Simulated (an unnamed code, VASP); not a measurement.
# One calculation of TiNi, two programs

```xyz
2
Lattice="2.7358 0.0000 0.0000 0.0000 2.7358 0.0000 0.0000 0.0000 3.5814" Properties=species:S:1:pos:R:3 pbc="T T T"
Ni    0.0000    0.0000    0.0000
Ti    1.3679    1.3679    1.7907
```

Alike in both runs: task single point; functional PBEsol; k mesh 10 × 10 × 8; occupations fermi-dirac, width 0.05 eV; collinear spin.

|  | VASP | unnamed code |
| --- | --- | --- |
| version | VASP 6.6.1 | unnamed code |
| potentials or method | VASP PAW PBE potentials, release 64 (Ni, Ti_sv), cutoff 520 eV | all-electron LAPW, scalar-relativistic |

VASP gave:

* gap on the k mesh at the Fermi level (eV): none
* pressure (GPa): -6.2
* traceless stress, the component that is largest in VASP (GPa): -1.83
* net moment per atom (μB): 0.00

Problem. Estimate the unnamed code's values.

Solution. gap on the k mesh at the Fermi level (eV): none; pressure (GPa): -6.3; traceless stress, the component that is largest in VASP (GPa): -1.70; net moment per atom (μB): 0.00.

VASP's potentials were made for PBE, not for PBEsol. A gap of «none» marks a metal or a gap that the smearing closes. The unnamed code ran all-electron here, and VASP with PAW potentials.

Time and hardware:

- unnamed code: 40 s of wall time on 2 threads of an Arm Neoverse V1, started by `dft run input.yaml --threads 2 --pin off --max-ram 6144MiB --backend cpu --events-out ev --progress --plain --runs-dir out`.

Each time is that of a single run on a host shared with other jobs, which can slow it. A time includes anything else that the run computed. The unnamed code was a development build. These times show the scale of the cost.
